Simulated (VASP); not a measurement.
# WO (P1) in VASP: single point with PBE

Aim: the single point of WO with PBE.

All numbers are computed with VASP 6.6.1; they aren't measurements. Logs are shortened: lines on timing, memory, paths and dates and some standing lists are left out, and cuts for length are marked.

### 1 The cell of the first run

The typed cell holds 2 atoms: a = 4.200 Å, b = 4.200 Å, c = 4.200 Å, α = 90.00°, β = 90.00°, γ = 90.00°.

### 2 Single point, PBE

The input, INCAR:

```
PREC = Accurate
ENCUT = 600
EDIFF = 1E-6
ISMEAR = -1
SIGMA = 0.3
LREAL = F
LASPH = T
NELM = 120
ALGO = Normal
ISIF = 2
LWAVE = F
LCHARG = T
GGA = PE
LELF = T
LVHAR = T
NBANDS = 17
GGA_COMPAT = F
```

The input, KPOINTS:

```
Automatic mesh
0
Gamma
  1 1 1
```

The input, POSCAR:

```
WO
1.0
    4.2000000000      0.0000000000      0.0000000000
    0.0000000000      4.2000000000      0.0000000000
    0.0000000000      0.0000000000      4.2000000000
W O
1 1
Direct
    0.0000000000      0.0000000000      0.0000000000
    0.2330394712      0.1398236827      0.1048677621
```

Potentials or basis: VASP PAW PBE potentials, release 64 (W_sv, O).

Launch:

```bash
$ cat potpaw_PBE.64/W_sv/POTCAR potpaw_PBE.64/O/POTCAR > POTCAR
$ mpirun -np 1 vasp_gam > vasp.out
```

OUTCAR:

```text
PREC = Accurate
   ENCUT = 600
   EDIFF = 1E-6
   ISMEAR = -1
   LREAL = F
   LASPH = T
   NELM = 120
   ISIF = 2
   GGA = PE

 ion  position               nearest neighbor table
   1  0.000  0.000  0.000-   2 1.22
   2  0.233  0.140  0.105-   1 1.22

 -----------------------------------------------------------------------------
|                                                                             |
|           W    W    AA    RRRRR   N    N  II  N    N   GGGG   !!!           |
|           W    W   A  A   R    R  NN   N  II  NN   N  G    G  !!!           |
|           W    W  A    A  R    R  N N  N  II  N N  N  G       !!!           |
|           W WW W  AAAAAA  RRRRR   N  N N  II  N  N N  G  GGG   !            |
|           WW  WW  A    A  R   R   N   NN  II  N   NN  G    G                |
|           W    W  A    A  R    R  N    N  II  N    N   GGGG   !!!           |
|                                                                             |
|     The distance between some ions is very small. Please check the          |
|     nearest-neighbor list in the OUTCAR file.                               |
|     I HOPE YOU KNOW WHAT YOU ARE DOING!                                     |
|                                                                             |
 -----------------------------------------------------------------------------

  LATTYP: Found a simple cubic cell.
 ALAT       =     4.2000000000

  Lattice vectors:

 A1 = (   4.2000000000,   0.0000000000,   0.0000000000)
 A2 = (   0.0000000000,   4.2000000000,   0.0000000000)
 A3 = (   0.0000000000,   0.0000000000,   4.2000000000)

Analysis of symmetry for initial positions (statically):
=====================================================================
 Subroutine PRICEL returns:
 Original cell was already a primitive cell.

 Routine SETGRP: Setting up the symmetry group for a
 simple cubic supercell.

 Subroutine GETGRP returns: Found  1 space group operations
 (whereof  1 operations were pure point group operations)
 out of a pool of 48 trial point group operations.

The static configuration has the point symmetry C_1 .

Analysis of symmetry for dynamics (positions and initial velocities):
=====================================================================
 Subroutine PRICEL returns:
 Original cell was already a primitive cell.

 Routine SETGRP: Setting up the symmetry group for a
 simple cubic supercell.

 Subroutine GETGRP returns: Found  1 space group operations
 (whereof  1 operations were pure point group operations)
 out of a pool of 48 trial point group operations.

The dynamic configuration has the point symmetry C_1 .

 Subroutine INISYM returns: Found  1 space group operations
 (whereof  1 operations are pure point group operations),
 and found     1 'primitive' translations

----------------------------------------------------------------------------------------

                                     Primitive cell

  volume of cell :      74.0880

  direct lattice vectors                    reciprocal lattice vectors
     4.200000000  0.000000000  0.000000000     0.238095238  0.000000000  0.000000000
     0.000000000  4.200000000  0.000000000     0.000000000  0.238095238  0.000000000
     0.000000000  0.000000000  4.200000000     0.000000000  0.000000000  0.238095238

  length of vectors
     4.200000000  4.200000000  4.200000000     0.238095238  0.238095238  0.238095238

  position of ions in fractional coordinates (direct lattice)
     0.000000000  0.000000000  0.000000000
     0.233039471  0.139823683  0.104867762

  ion indices of the primitive-cell ions
   primitive index   ion index
                 1           1
                 2           2

----------------------------------------------------------------------------------------

 KPOINTS: Automatic mesh

Automatic generation of k-mesh.
 Grid dimensions read from file:
 generate k-points for:    1    1    1

 Generating k-lattice:

  Cartesian coordinates                     Fractional coordinates (reciprocal lattice)
     0.238095238  0.000000000  0.000000000     1.000000000  0.000000000  0.000000000
     0.000000000  0.238095238  0.000000000     0.000000000  1.000000000  0.000000000
     0.000000000  0.000000000  0.238095238     0.000000000  0.000000000  1.000000000

  Length of vectors
     0.238095238  0.238095238  0.238095238

  Shift w.r.t. Gamma in fractional coordinates (k-lattice)
     0.000000000  0.000000000  0.000000000

 Subroutine IBZKPT returns following result:
 ===========================================

 Found      1 irreducible k-points:

 Following reciprocal coordinates:
            Coordinates               Weight
  0.000000  0.000000  0.000000      1.000000
   k-points           NKPTS =      1   k-points in BZ     NKDIM =      1   number of bands    NBANDS=     17
   number of dos      NEDOS =    301   number of ions     NIONS =      2
   total plane-waves  NPLWV =  46656
   dimension x,y,z NGX =    36 NGY =   36 NGZ =   36
   dimension x,y,z NGXF=    72 NGYF=   72 NGZF=   72
   ions per type =               1   1
   NGX,Y,Z   is equivalent  to a cutoff of  14.25, 14.25, 14.25 a.u.
   NGXF,Y,Z  is equivalent  to a cutoff of  28.50, 28.50, 28.50 a.u.
 SYSTEM =  unknown system
   PREC   = accura    normal or accurate (medium, high low for compatibility)
   ISTART =      0    job   : 0-new  1-cont  2-samecut
   ICHARG =      2    charge: 1-file 2-atom 10-const
   ISPIN  =      1    spin polarized calculation?
   LNONCOLLINEAR =      F non collinear calculations
   LSORBIT =      F    spin-orbit coupling
   LASPH  =      T    aspherical Exc in radial PAW
   ENCUT  =  600.0 eV  44.10 Ry    6.64 a.u.   8.39  8.39  8.39*2*pi/ulx,y,z
   NELM   =    120;   NELMIN=  2; NELMDL= -5     # of ELM steps
   EDIFF  = 0.1E-05   stopping-criterion for ELM
   LREAL  =      F    real-space projection
   EDIFFG = 0.1E-04   stopping-criterion for IOM
   NSW    =      0    number of steps for IOM
   IBRION =     -1    ionic relax: 0-MD 1-quasi-New 2-CG
   NFREE  =      0    steps in history (QN), initial steepest desc. (CG)
   ISIF   =      2    stress and relaxation
   ISYM   =      2    0-nonsym 1-usesym 2-fastsym
   POTIM  = 0.5000    time-step for ionic-motion
   TEBEG  =    0.0;   TEEND  =   0.0 temperature during run
   PSTRESS=    0.0 pullay stress
   NELECT =      20.0000    total number of electrons
   NUPDOWN=      -1.0000    fix difference up-down
   EMIN   =  10.00;   EMAX   =-10.00  energy-range for DOS
   EFERMI =   0.00;   METHOD = LEGACY
   ISMEAR =    -1;   SIGMA  =   0.30  broadening in eV -4-tet -1-fermi 0-gaus
   EFERMI_NEDOS =   21; number of points for ismear=-14 and -15
   IALGO  =     38    algorithm
   IMIX   =      4    mixing-type and parameters
     AMIX     =   0.40;   BMIX     =  1.00
     AMIX_MAG =   1.60;   BMIX_MAG =  1.00
  volume/ion in A,a.u.               =      37.04       249.99
  Fermi-wavevector in a.u.,A,eV,Ry     =   1.058040  1.999406 15.231032  1.119449
  Thomas-Fermi vector in A             =   2.193335
   LORBIT       =      0    0 simple, 1 ext, 2 COOP (PROOUT), +10 PAW based schemes
   GGA     = PE    functional components
   LHFCALC =     F    Hartree Fock is set to
   AEXX    =    0.0000 exact exchange contribution
   IVDW    =     0    specifies the selected vdW correction
   LEPSILON=     F    determine dielectric tensor
   LRPA    =     F    only Hartree local field effects (RPA)
 non-spin polarized calculation
  energy-cutoff  :      600.00
  volume of cell :       74.09
 maximum number of plane-waves:      1259
 NGX is ok and might be reduce to    36
   NGX = 17   NGY = 17   NGZ = 17

 number of electron      20.0000003 magnetization

 Free energy of the ion-electron system (eV)
  ---------------------------------------------------
  ext. energy  EPLUGINS =         0.00000000
  ---------------------------------------------------
  free energy    TOTEN  =        -0.55718891 eV

  energy without entropy =        0.11672385  energy(sigma->0) =       -0.22023253

 E-fermi :  -0.0190     XC(G=0):  -7.0623

 val. band max:       -0.3624415004   @ k =   0.0000   0.0000   0.0000
 cond. band min:       0.3209422500   @ k =   0.0000   0.0000   0.0000
 fundamental gap:      0.6833837505
 Fermi energy:        -0.0190077544

 k-point     1 :       0.0000    0.0000    0.0000
  band No.  band energies     occupation
      1     -76.0350      2.00000
      2     -45.1324      2.00000
      3     -38.9727      2.00000
      4     -38.9060      2.00000
      5     -18.3055      2.00000
      6     -10.7183      2.00000
[... 9 lines left out ...]
     16       7.7446      0.00000
     17       8.3301      0.00000

------------------------ aborting loop because EDIFF is reached ----------------------------------------

  FORCE on cell =-STRESS in cart. coord.  units (eV):
  Direction    XX          YY          ZZ          XY          YZ          ZX
  --------------------------------------------------------------------------------------
  -------------------------------------------------------------------------------------
  Total       90.8487048     28.7592449     13.1426440     54.8241488     24.8225246     41.0218763
  in kB     1964.6330756    621.9281147    284.2139917   1185.5902225    536.7952451    887.1115465
  external PRESSURE =     956.9250607 kB  Pullay stress =       0.0000000 kB

 VOLUME and BASIS-vectors are now :
 -----------------------------------------------------------------------------
  energy-cutoff  :      600.00
  volume of cell :       74.09
      direct lattice vectors                 reciprocal lattice vectors
     4.200000000  0.000000000  0.000000000     0.238095238  0.000000000  0.000000000
     0.000000000  4.200000000  0.000000000     0.000000000  0.238095238  0.000000000
     0.000000000  0.000000000  4.200000000     0.000000000  0.000000000  0.238095238

 POSITION                                       TOTAL-FORCE (eV/Angst)
 -----------------------------------------------------------------------------------
      0.00000      0.00000      0.00000       -94.502005    -56.966480    -42.510714
      0.97877      0.58726      0.44044        94.502005     56.966480     42.510714
 -----------------------------------------------------------------------------------
    total drift:                                0.001316      0.000457      0.000467

  FREE ENERGIE OF THE ION-ELECTRON SYSTEM (eV)
  ---------------------------------------------------
  free  energy   TOTEN  =        -0.5571889144 eV

  energy  without entropy=        0.1167238513  energy(sigma->0) =       -0.22023253
```

Run time: 4 s. Hardware: 1 thread of Intel Xeon Platinum 8481C at 2.70GHz (Sapphire Rapids), shared host; peak memory 0.19 GiB.

Results:

```yaml
Free_energy: -0.5572 eV
Pressure: 95.7 GPa
Largest_force: 118.250 eV/Å
Band_gap_on_the_k_mesh: 0.68 eV
```

Forces on the atoms (eV/Å):
```
W   -94.502 -56.966 -42.511
O    94.502  56.966  42.511
```

Stress tensor (GPa, compression positive):
```
196.46 118.56  88.71
118.56  62.19  53.68
 88.71  53.68  28.42
```

Levels at points of the mesh, in eV from the valence-band top:
```
           k point  band 6  band 7  band 8  band 9  band 10  band 11  band 12  band 13  band 14  band 15
(0.00, 0.00, 0.00)  -10.36  -10.15   -6.62   -1.50     0.00     0.68     4.42     5.01     5.84     7.05
```

Caveat: the k points lie up to 1.50 Å⁻¹ apart; spin-orbit coupling is left out, which moves the levels of the heavy elements; forces of over 1 eV/Å act on the atoms, so gaps and moduli don't describe the material at rest. As with any semilocal functional, this PBE gap is likely too small.
